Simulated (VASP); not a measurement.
NaH, 2 atoms in the cell. It takes space group Fm-3m (No. 225, cubic). The conventional cell has a = 4.944 Å, b = 4.944 Å, c = 4.944 Å, α = 90.00°, β = 90.00°, γ = 90.00°. Within 3.3 Å of Na (site symmetry m-3m) lie 6 H at 2.47 Å. H (site symmetry m-3m) has 6 Na at 2.47 Å within 3.3 Å. 

```yaml
Program: VASP 6.6.1
Task: single point
Functional: LDA
Potentials_or_basis: VASP PAW LDA potentials, release 64 (Na_pv, H)
Cutoff: 500 eV
k_mesh: 9 × 9 × 9
Occupations: fermi-dirac, width 0.03 eV
Spin: no spin polarisation
Dipole_correction: no
Further_INCAR_settings: ALGO = Normal; EDIFF = 1e-06; NBANDS = 11
```

Potentials or basis: VASP PAW LDA potentials, release 64 (Na_pv, H).

Launch:

```console
$ cat potpaw_LDA.64/Na_pv/POTCAR potpaw_LDA.64/H/POTCAR > POTCAR
$ mpirun -np 1 vasp_std > vasp.out
```

Hardware: 1 thread of Intel(R) Xeon(R) Platinum 8259CL CPU @ 2.50GHz (Skylake/Cascade Lake), on a shared host.

Question: How long does it take, and how much memory?

Answer: Wall time 8.3 s on 1 thread of Intel(R) Xeon(R) Platinum 8259CL CPU @ 2.50GHz (Skylake/Cascade Lake), with other jobs on the host, peak memory 0.13 GiB. Counts: scf iterations 11, k points 35.
